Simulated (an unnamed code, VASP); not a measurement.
**One calculation of MnAs, two programs**

```xyz
4
Lattice="3.7479 0.0000 0.0000 -1.8739 3.2458 0.0000 0.0000 0.0000 5.7149" Properties=species:S:1:pos:R:3 pbc="T T T"
Mn    0.0000    0.0000    0.0000
Mn    0.0000    0.0000    2.8574
As    0.0000    2.1638    1.4287
As    1.8739    1.0819    4.2862
```

Alike in both runs: task single point; functional r2SCAN; k mesh 12 × 12 × 8; occupations gaussian, width 0.1 eV; collinear spin.

|  | VASP | unnamed code |
| --- | --- | --- |
| version | VASP 6.6.1 | unnamed code |
| potentials or method | VASP PAW PBE potentials, release 64 (Mn_pv, As) | scalar-relativistic, plane waves, PAW |
| plane-wave cutoff (eV) | 550 | 500 |
| valence electrons in the cell | 36 | 60 |

The unnamed code gave:

- gap on the k mesh at the Fermi level (eV): none
- pressure (GPa): 0.0
- net moment per atom (μB): 1.83
- size of the moment on the site where the two differ most (μB): 3.74

Q: Which values does VASP return?

A: gap on the k mesh at the Fermi level (eV): none; pressure (GPa): 0.1; net moment per atom (μB): 1.84; size of the moment on the site where the two differ most (μB): 3.78.

VASP's potentials were made for PBE, not for r2SCAN. Site moments also hang on the region over which each program counts them. A gap of «none» marks a metal or a gap that the smearing closes. With one functional, cell and mesh, what is left measures potentials, basis and numerics. VASP's potentials hold 36 valence electrons a cell and the unnamed code's 60, so a difference there can come from the potentials and not from the codes. The unnamed code's warnings: moment headroom below auto, stability check not made.

Time and hardware:

|  | VASP | unnamed code |
| --- | --- | --- |
| wall time | not given | 5.4 min |
| run on | 1 core | 1 thread |
| processor | AMD EPYC 9R45 (Zen 5) | Arm Neoverse N1 |
| launch command | `mpirun -np 1 vasp_std > vasp.out` | `dft run input.yaml --threads 1 --pin off --max-ram 2560MiB --backend cpu --events-out ev --progress --plain --runs-dir out` |

Each run was timed once on a host shared with other jobs, which can slow it. A time includes anything else that the run computed. The unnamed code was a development build.
